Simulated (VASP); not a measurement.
# LiTaO2 (Pmmm) in VASP: single point with PBE

Aim: the single point of LiTaO2 with PBE.

All numbers are computed with VASP 6.6.1; they aren't measurements. Logs are shortened: lines on timing, memory, paths and dates and some standing lists are left out, and cuts for length are marked.

### 1 The cell of the first run

It takes space group Pmmm (No. 47, orthorhombic). Conventional cell: a = 3.055 Å, b = 3.088 Å, c = 5.343 Å, α = 90.00°, β = 90.00°, γ = 90.00°. Within 2.7 Å of Li (site symmetry mmm) lie 4 O at 2.06 Å. Within 2.7 Å of Ta (site symmetry mmm) lie 4 O at 2.02 Å. Within 2.8 Å of O (site symmetry mm2) lie 2 Ta at 2.02 Å and 2 Li at 2.06 Å and 2 O at 2.59 to 2.75 Å.

The cell was generated, and may not be a known phase.

### 2 Single point, PBE

The input, INCAR:

```
PREC = Accurate
ENCUT = 520
EDIFF = 1E-6
ISMEAR = 0
SIGMA = 0.1
LREAL = False
LASPH = True
NELM = 100
ALGO = Normal
ISIF = 2
LWAVE = False
LCHARG = True
GGA = PE
LELF = True
LVHAR = True
NBANDS = 21
```

The input, KPOINTS:

```
Automatic mesh
0
Gamma
  16 16 10
```

The input, POSCAR:

```
LiTaO2
1.0
    3.0552601330      0.0000000000      0.0000000000
    0.0000000000      3.0879088328      0.0000000000
    0.0000000000      0.0000000000      5.3433026818
Li Ta O
1 1 2
Direct
    0.5000000000      0.5000000000      0.5000000000
    0.0000000000      0.0000000000      0.0000000000
    0.0000000000      0.5000000000      0.2426922340
    0.0000000000      0.5000000000      0.7573077660
```

Potentials or basis: VASP PAW PBE potentials, release 64 (Li_sv, Ta_pv, O).

Run with:

```console
$ cat potpaw_PBE.64/Li_sv/POTCAR potpaw_PBE.64/Ta_pv/POTCAR potpaw_PBE.64/O/POTCAR > POTCAR
$ mpirun -np 1 vasp_std > vasp.out
```

OUTCAR:

```text
PREC = Accurate
   ENCUT = 520
   EDIFF = 1E-6
   ISMEAR = 0
   LREAL = False
   LASPH = True
   NELM = 100
   ISIF = 2
   GGA = PE

 ion  position               nearest neighbor table
   1  0.500  0.500  0.500-   3 2.06   4 2.06   3 2.06   4 2.06
   2  0.000  0.000  0.000-   3 2.02   4 2.02   3 2.02   4 2.02
   3  0.000  0.500  0.243-   2 2.02   2 2.02   1 2.06   1 2.06
   4  0.000  0.500  0.757-   2 2.02   2 2.02   1 2.06   1 2.06

  LATTYP: Found a simple orthorhombic cell.
 ALAT       =     3.0552601330
 B/A-ratio  =     1.0106860622
 C/A-ratio  =     1.7488863302

  Lattice vectors:

 A1 = (   3.0552601330,   0.0000000000,   0.0000000000)
 A2 = (   0.0000000000,   3.0879088328,   0.0000000000)
 A3 = (   0.0000000000,   0.0000000000,   5.3433026818)

Analysis of symmetry for initial positions (statically):
=====================================================================
 Subroutine PRICEL returns:
 Original cell was already a primitive cell.

 Routine SETGRP: Setting up the symmetry group for a
 simple orthorhombic supercell.

 Subroutine GETGRP returns: Found  8 space group operations
 (whereof  8 operations were pure point group operations)
 out of a pool of  8 trial point group operations.

The static configuration has the point symmetry D_2h.

Analysis of symmetry for dynamics (positions and initial velocities):
=====================================================================
 Subroutine PRICEL returns:
 Original cell was already a primitive cell.

 Routine SETGRP: Setting up the symmetry group for a
 simple orthorhombic supercell.

 Subroutine GETGRP returns: Found  8 space group operations
 (whereof  8 operations were pure point group operations)
 out of a pool of  8 trial point group operations.

The dynamic configuration has the point symmetry D_2h.

 Subroutine INISYM returns: Found  8 space group operations
 (whereof  8 operations are pure point group operations),
 and found     1 'primitive' translations

----------------------------------------------------------------------------------------

                                     Primitive cell

  volume of cell :      50.4107

  direct lattice vectors                    reciprocal lattice vectors
     3.055260133  0.000000000  0.000000000     0.327304372  0.000000000  0.000000000
     0.000000000  3.087908833  0.000000000     0.000000000  0.323843758  0.000000000
     0.000000000  0.000000000  5.343302682     0.000000000  0.000000000  0.187150169

  length of vectors
     3.055260133  3.087908833  5.343302682     0.327304372  0.323843758  0.187150169

  position of ions in fractional coordinates (direct lattice)
     0.500000000  0.500000000  0.500000000
     0.000000000  0.000000000  0.000000000
     0.000000000  0.500000000  0.242692234
     0.000000000  0.500000000  0.757307766

  ion indices of the primitive-cell ions
   primitive index   ion index
                 1           1
                 2           2
                 3           3
                 4           4

----------------------------------------------------------------------------------------

 KPOINTS: Automatic mesh

Automatic generation of k-mesh.
 Grid dimensions read from file:
 generate k-points for:   16   16   10

 Generating k-lattice:

  Cartesian coordinates                     Fractional coordinates (reciprocal lattice)
     0.020456523  0.000000000  0.000000000     0.062500000  0.000000000  0.000000000
     0.000000000  0.020240235  0.000000000     0.000000000  0.062500000  0.000000000
     0.000000000  0.000000000  0.018715017     0.000000000  0.000000000  0.100000000

  Length of vectors
     0.020456523  0.020240235  0.018715017

  Shift w.r.t. Gamma in fractional coordinates (k-lattice)
     0.000000000  0.000000000  0.000000000

 Subroutine IBZKPT returns following result:
 ===========================================

 Found    486 irreducible k-points:

 Following reciprocal coordinates:
            Coordinates               Weight
  0.000000  0.000000  0.000000      1.000000
  0.062500  0.000000  0.000000      2.000000
  0.125000  0.000000  0.000000      2.000000
  0.187500  0.000000  0.000000      2.000000
  0.250000  0.000000  0.000000      2.000000
  0.312500  0.000000  0.000000      2.000000
[... 16 lines left out ...]
  0.250000  0.125000  0.000000      4.000000
  0.312500  0.125000  0.000000      4.000000
 [... further k-points ...]
   k-points           NKPTS =    486   k-points in BZ     NKDIM =    486   number of bands    NBANDS=     21
   number of dos      NEDOS =    301   number of ions     NIONS =      4
   total plane-waves  NPLWV =  23040
   dimension x,y,z NGX =    24 NGY =   24 NGZ =   40
   dimension x,y,z NGXF=    48 NGYF=   48 NGZF=   80
   ions per type =               1   1   2
   NGX,Y,Z   is equivalent  to a cutoff of  13.06, 12.92, 12.45 a.u.
   NGXF,Y,Z  is equivalent  to a cutoff of  26.12, 25.84, 24.89 a.u.
 SYSTEM =  unknown system
   PREC   = accura    normal or accurate (medium, high low for compatibility)
   ISTART =      0    job   : 0-new  1-cont  2-samecut
   ICHARG =      2    charge: 1-file 2-atom 10-const
   ISPIN  =      1    spin polarized calculation?
   LNONCOLLINEAR =      F non collinear calculations
   LSORBIT =      F    spin-orbit coupling
   LASPH  =      T    aspherical Exc in radial PAW
   ENCUT  =  520.0 eV  38.22 Ry    6.18 a.u.   5.68  5.74  9.94*2*pi/ulx,y,z
   NELM   =    100;   NELMIN=  2; NELMDL= -5     # of ELM steps
   EDIFF  = 0.1E-05   stopping-criterion for ELM
   LREAL  =      F    real-space projection
   EDIFFG = 0.1E-04   stopping-criterion for IOM
   NSW    =      0    number of steps for IOM
   IBRION =     -1    ionic relax: 0-MD 1-quasi-New 2-CG
   NFREE  =      0    steps in history (QN), initial steepest desc. (CG)
   ISIF   =      2    stress and relaxation
   ISYM   =      2    0-nonsym 1-usesym 2-fastsym
   POTIM  = 0.5000    time-step for ionic-motion
   TEBEG  =    0.0;   TEEND  =   0.0 temperature during run
   PSTRESS=    0.0 pullay stress
   NELECT =      26.0000    total number of electrons
   NUPDOWN=      -1.0000    fix difference up-down
   EMIN   =  10.00;   EMAX   =-10.00  energy-range for DOS
   EFERMI =   0.00;   METHOD = LEGACY
   ISMEAR =     0;   SIGMA  =   0.10  broadening in eV -4-tet -1-fermi 0-gaus
   EFERMI_NEDOS =   21; number of points for ismear=-14 and -15
   IALGO  =     38    algorithm
   IMIX   =      4    mixing-type and parameters
     AMIX     =   0.40;   BMIX     =  1.00
     AMIX_MAG =   1.60;   BMIX_MAG =  1.00
  volume/ion in A,a.u.               =      12.60        85.05
  Fermi-wavevector in a.u.,A,eV,Ry     =   1.312880  2.480984 23.451746  1.723655
  Thomas-Fermi vector in A             =   2.443242
   LORBIT       =      0    0 simple, 1 ext, 2 COOP (PROOUT), +10 PAW based schemes
   GGA     = PE    functional components
   LHFCALC =     F    Hartree Fock is set to
   AEXX    =    0.0000 exact exchange contribution
   IVDW    =     0    specifies the selected vdW correction
   LEPSILON=     F    determine dielectric tensor
   LRPA    =     F    only Hartree local field effects (RPA)
 non-spin polarized calculation
 Gauss-broadening in eV      SIGMA  =   0.10
  energy-cutoff  :      520.00
  volume of cell :       50.41
 maximum number of plane-waves:      1380
 NGX is ok and might be reduce to    24

 number of electron      26.0000018 magnetization

 Free energy of the ion-electron system (eV)
  ---------------------------------------------------
  ext. energy  EPLUGINS =         0.00000000
  ---------------------------------------------------
  free energy    TOTEN  =       -31.82258661 eV

  energy without entropy =      -31.81476557  energy(sigma->0) =      -31.81867609

 E-fermi :   4.8582     XC(G=0): -10.2540

 val. band max:        4.8575055177   @ k =   0.4375   0.1250   0.0000
 cond. band min:       4.8609675945   @ k =   0.1875   0.5000   0.5000
 fundamental gap:      0.0034620768
 Fermi energy:         4.8582434291

 k-point     1 :       0.0000    0.0000    0.0000
  band No.  band energies     occupation
      1     -41.8714      2.00000
      2     -31.6056      2.00000
      3     -31.4115      2.00000
      4     -30.8500      2.00000
      5     -16.1556      2.00000
      6     -14.5728      2.00000
[... 13 lines left out ...]
     20      13.7073      0.00000
     21      16.1714      0.00000

 k-point     2 :       0.0625    0.0000    0.0000
  band No.  band energies     occupation
      1     -41.8710      2.00000
      2     -31.6040      2.00000
      3     -31.4102      2.00000
      4     -30.8659      2.00000
      5     -16.1465      2.00000
      6     -14.5635      2.00000
[... 13 lines left out ...]
     20      13.6017      0.00000
     21      16.2662      0.00000

 k-point     3 :       0.1250    0.0000    0.0000
  band No.  band energies     occupation
      1     -41.8701      2.00000
      2     -31.5993      2.00000
      3     -31.4065      2.00000
      4     -30.9108      2.00000
      5     -16.1206      2.00000
      6     -14.5374      2.00000
[... 13 lines left out ...]
     20      13.2797      0.00000
     21      15.8182      0.00000
[... 457 lines left out ...]
 k-point    23 :       0.2500    0.1250    0.0000
  band No.  band energies     occupation
      1     -41.8662      2.00000
      2     -31.5641      2.00000
      3     -31.4877      2.00000
      4     -31.0487      2.00000
      5     -15.8385      2.00000
      6     -14.5979      2.00000
[... 13 lines left out ...]
     20      12.5447      0.00000
     21      14.5615      0.00000

 k-point    24 :       0.3125    0.1250    0.0000
  band No.  band energies     occupation
      1     -41.8645      2.00000
      2     -31.5559      2.00000
      3     -31.4807      2.00000
      4     -31.1251      2.00000
      5     -15.7934      2.00000
      6     -14.5495      2.00000
[... 13 lines left out ...]
     20      13.1829      0.00000
     21      13.6684      0.00000

 [... further k-points ...]

------------------------ aborting loop because EDIFF is reached ----------------------------------------

  FORCE on cell =-STRESS in cart. coord.  units (eV):
  Direction    XX          YY          ZZ          XY          YZ          ZX
  --------------------------------------------------------------------------------------
  -------------------------------------------------------------------------------------
  Total       -0.0676212      0.2354808      0.1477690      0.0000000      0.0000000      0.0000000
  in kB       -2.1491717      7.4841691      4.6964678      0.0000000      0.0000000      0.0000000
  external PRESSURE =       3.3438217 kB  Pullay stress =       0.0000000 kB

 VOLUME and BASIS-vectors are now :
 -----------------------------------------------------------------------------
  energy-cutoff  :      520.00
  volume of cell :       50.41
      direct lattice vectors                 reciprocal lattice vectors
     3.055260133  0.000000000  0.000000000     0.327304372  0.000000000  0.000000000
     0.000000000  3.087908833  0.000000000     0.000000000  0.323843758  0.000000000
     0.000000000  0.000000000  5.343302682     0.000000000  0.000000000  0.187150169

 POSITION                                       TOTAL-FORCE (eV/Angst)
 -----------------------------------------------------------------------------------
      1.52763      1.54395      2.67165        -0.000000      0.000000      0.000000
      0.00000      0.00000      0.00000        -0.000000      0.000000      0.000000
      0.00000      1.54395      1.29678        -0.000000     -0.000000      0.068028
      0.00000      1.54395      4.04652         0.000000      0.000000     -0.068028
 -----------------------------------------------------------------------------------
    total drift:                                0.000000      0.000000      0.000000

  FREE ENERGIE OF THE ION-ELECTRON SYSTEM (eV)
  ---------------------------------------------------
  free  energy   TOTEN  =       -31.8225866094 eV

  energy  without entropy=      -31.8147655685  energy(sigma->0) =      -31.81867609
```

It took 6.8 min on 1 thread of Intel Xeon Platinum 8259CL at 2.50GHz (Skylake/Cascade Lake), shared host; peak memory 0.55 GiB.

Results:

| Quantity | Value |
| --- | --- |
| Free energy | -31.8226 eV |
| Largest force | 0.068 eV/Å |
| Band gap on the k mesh | zero (bands 13 and 14 overlap by 0.95 eV) |

Forces in eV/Å, atoms in the order of the input:
```
Li   0.000  0.000  0.000
Ta   0.000  0.000  0.000
O    0.000  0.000  0.068
O    0.000  0.000 -0.068
```

Levels at points of the mesh, in eV from the Fermi level:
```tsv
k point	band 11	band 12	band 13	band 14	band 15	band 16
(0.00, 0.00, 0.00)	-4.66	-4.36	-4.00	0.05	2.26	2.67
(0.50, 0.00, 0.00)	-4.50	-3.77	0.06	0.52	1.00	3.34
(0.00, 0.50, 0.00)	-5.19	-3.98	-3.22	1.44	1.57	2.32
(0.50, 0.50, 0.00)	-5.06	-4.99	-1.63	0.26	1.54	2.13
(0.00, 0.00, 0.50)	-4.53	-4.37	-4.32	0.43	2.08	2.26
(0.50, 0.00, 0.50)	-5.49	-4.34	0.08	0.89	0.99	3.39
(0.00, 0.50, 0.50)	-5.13	-4.25	-3.19	1.41	2.01	2.51
(0.50, 0.50, 0.50)	-5.47	-4.79	-1.98	0.28	2.23	3.15
```

Caveat: the cutoff is under 1.25 times the usual one of these potentials, so pressure, stress and relaxed cells hold a basis-set (Pulay) error; spin-orbit coupling is left out, which moves the levels of the heavy elements.
